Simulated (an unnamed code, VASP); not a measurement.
**Two plane-wave programs on CsBr**

POSCAR

```
CsBr
1.0
    4.2965903236      0.0000000000      0.0000000000
    0.0000000000      4.2965903236      0.0000000000
    0.0000000000      0.0000000000      4.2965903236
Cs Br
1 1
Direct
    0.0000000000      0.0000000000      0.0000000000
    0.5000000000      0.5000000000      0.5000000000
```

INCAR.step1

```
ALGO = Normal
EDIFF = 1E-5
ENCUT = 550
GGA = PE
GGA_COMPAT = F
ISMEAR = -1
LASPH = T
LCHARG = F
LREAL = F
LWAVE = T
NBANDS = 15
NELM = 120
PREC = Accurate
SIGMA = 0.05
```

File INCAR.step2:

```
ALGO = Normal
EDIFF = 1E-6
ENCUT = 550
GGA_COMPAT = F
ISIF = 2
ISMEAR = -1
ISTART = 1
LASPH = T
LCHARG = T
LELF = T
LMIXTAU = T
LREAL = F
LVHAR = T
LWAVE = F
METAGGA = R2SCAN
NBANDS = 15
NELM = 120
PREC = Accurate
SIGMA = 0.05
```

Contents of KPOINTS:

```
k-points
0
Gamma
  6 6 6
```

input.yaml

```yaml
crystal:
  lattice:
    - [4.2965903236, 0.0, 0.0]
    - [0.0, 4.2965903236, 0.0]
    - [0.0, 0.0, 4.2965903236]
  atoms:
    - { symbol: Cs, position: [0.0, 0.0, 0.0] }
    - { symbol: Br, position: [0.5, 0.5, 0.5] }
hamiltonian:
  xc: r2scan
  pseudopotentials: { kind: paw }
kpoints:
  mp_grid: { grid: [6, 6, 6] }
scf:
  occupations: { method: fermi_dirac, width: 0.05 }
output:
  forces: true
  stress: true
  eigenvalues: true
```

Alike in both runs: task single point; functional r2SCAN; k mesh 6 × 6 × 6; occupations fermi-dirac, width 0.05 eV; no spin polarisation.

|  | VASP | unnamed code |
| --- | --- | --- |
| version | VASP 6.6.1 | unnamed code |
| potentials or method | VASP PAW PBE potentials, release 64 (Cs_sv, Br) | unnamed-code PAW |
| plane-wave cutoff (eV) | 550 | 500 |
| valence electrons in the cell | 16 | 16 |

```csv
,VASP,unnamed code,unnamed code less VASP
gap on the k mesh at the Fermi level (eV),5.26,5.27,+0.014
least direct gap on the mesh (eV),5.26,5.27,+0.014
pressure (GPa),0.4,0.3,-0.05
```

VASP's potentials were made for PBE, not for r2SCAN. With one functional, cell and mesh, what is left measures potentials, basis and numerics.

Neither program's run includes spin-orbit coupling.

Time and hardware:

- unnamed code: 3.2 s of wall time on 1 thread of an Intel Xeon at 2.3 GHz, started by `dft run input.yaml --threads 1 --pin off --max-ram 3584MiB --backend cpu --events-out ev --progress --plain --runs-dir out`.

Each time is that of a single run on a shared host, so it is rough. A time includes anything else that the run computed. The unnamed code was a development build.
